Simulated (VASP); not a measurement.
**B3C2: relaxation of cell and atoms with PBE**

B3C2:

```
CELL_PARAMETERS angstrom
3.94627 0.00000 0.00000
-1.97314 3.41757 0.00000
0.00000 0.00000 4.31699
ATOMIC_POSITIONS crystal
B 0.50000 0.00000 0.00000
B 0.00000 0.50000 0.00000
B 0.50000 0.50000 0.00000
C 0.33333 0.66667 0.00000
C 0.66667 0.33333 0.00000
```

The cell was generated, and may not be a known phase.

| Property | Result |
| --- | --- |
| Program | VASP 6.6.1 |
| Task | relaxation of cell and atoms |
| Functional | PBE |
| Potentials or basis | VASP PAW PBE potentials, release 64 (B_h, C_h) |
| Cutoff | 1300 eV |
| k mesh | 6 × 6 × 4 |
| Occupations | gaussian, width 0.1 eV |
| Spin | no spin polarisation |
| Dipole correction | no |
| Further INCAR settings | ALGO = Normal; EDIFF = 1e-07; IBRION = 2; EDIFFG = -0.04; NSW = 90; ISIF = 3 |

| Quantity | Value |
| --- | --- |
| Relaxed volume | 19.11 Å³/atom |
| Relaxed cell | a = 5.059 Å, b = 5.059 Å, c = 4.310 Å, α = 90.00°, β = 90.00°, γ = 120.00° |
| Space group after relaxing (to 0.1 Å) | P6/mmm (No. 191) |
| Energy gained by relaxing | 3946.3 meV/atom |
| Ionic steps | 8 |
| Pressure after relaxing | 0.1 GPa |
| Band gap on the k mesh | zero (an odd number of electrons rules out a gap without spin polarisation) |

Stress tensor (GPa, compression positive):
```
0.01 0.00 0.00
0.00 0.01 0.00
0.00 0.00 0.18
```

Step by step:
| step | energy change (eV) | largest force (eV/Å) | pressure (GPa) | volume (Å³) |
| --- | --- | --- | --- | --- |
| 1 | 0.0000 | 0.0000 | 162.23 | 58.22 |
| 2 | -2.3758 | 0.0000 | -14.30 | 199.36 |
| 3 | -19.2527 | 0.0000 | -9.97 | 104.50 |
| 4 | -19.6429 | 0.0000 | -4.74 | 99.28 |
| 5 | -19.7313 | 0.0000 | 0.35 | 95.30 |
| 6 | -19.7290 | 0.0000 | -0.81 | 96.13 |
| 7 | -19.7291 | 0.0000 | 0.95 | 94.96 |
| 8 | -19.7316 | 0.0000 | 0.07 | 95.54 |

Final structure:
```xyz
5
Lattice="5.0593 0.0000 0.0000 -2.5297 4.3815 0.0000 0.0000 0.0000 4.3098" Properties=species:S:1:pos:R:3 pbc="T T T"
B     2.5297    0.0000    0.0000
B    -1.2648    2.1908    0.0000
B     1.2648    2.1908    0.0000
C     0.0000    2.9210    0.0000
C     2.5297    1.4605    0.0000
```

Levels at points of the mesh, in eV from the Fermi level:
| k point | band 4 | band 5 | band 6 | band 7 | band 8 | band 9 | band 10 | band 11 | band 12 |
| --- | --- | --- | --- | --- | --- | --- | --- | --- | --- |
| (0.00, 0.00, 0.00) | -8.58 | -7.33 | -7.33 | -5.27 | -1.15 | 0.82 | 0.82 | 1.23 | 1.57 |
| (0.50, 0.00, 0.00) | -8.66 | -6.98 | -6.52 | -4.41 | -3.31 | -0.25 | 1.12 | 1.44 | 3.13 |
| (0.00, 0.00, 0.50) | -8.52 | -7.30 | -7.30 | -5.93 | -1.54 | 0.92 | 0.92 | 0.94 | 0.94 |
| (0.50, 0.00, 0.50) | -8.61 | -6.95 | -6.51 | -5.01 | -3.88 | -0.04 | 0.70 | 1.21 | 3.01 |

Run time: 7 min on 1 thread of Intel(R) Xeon(R) Platinum 8259CL CPU @ 2.50GHz (Skylake/Cascade Lake) (shared host), peak memory 0.38 GiB.

Caveat: the k points lie up to 0.36 Å⁻¹ apart in the final cell, too coarse for converged energies and pressures of a metal; the volume moved by over 15 % at a fixed basis, so the end points are rough; this functional lacks dispersion, which binds layers or chains, so the pressure and a relaxed spacing across them are unreliable; an odd number of electrons without spin polarisation forces a metal; a magnetic or distorted state may lie lower.
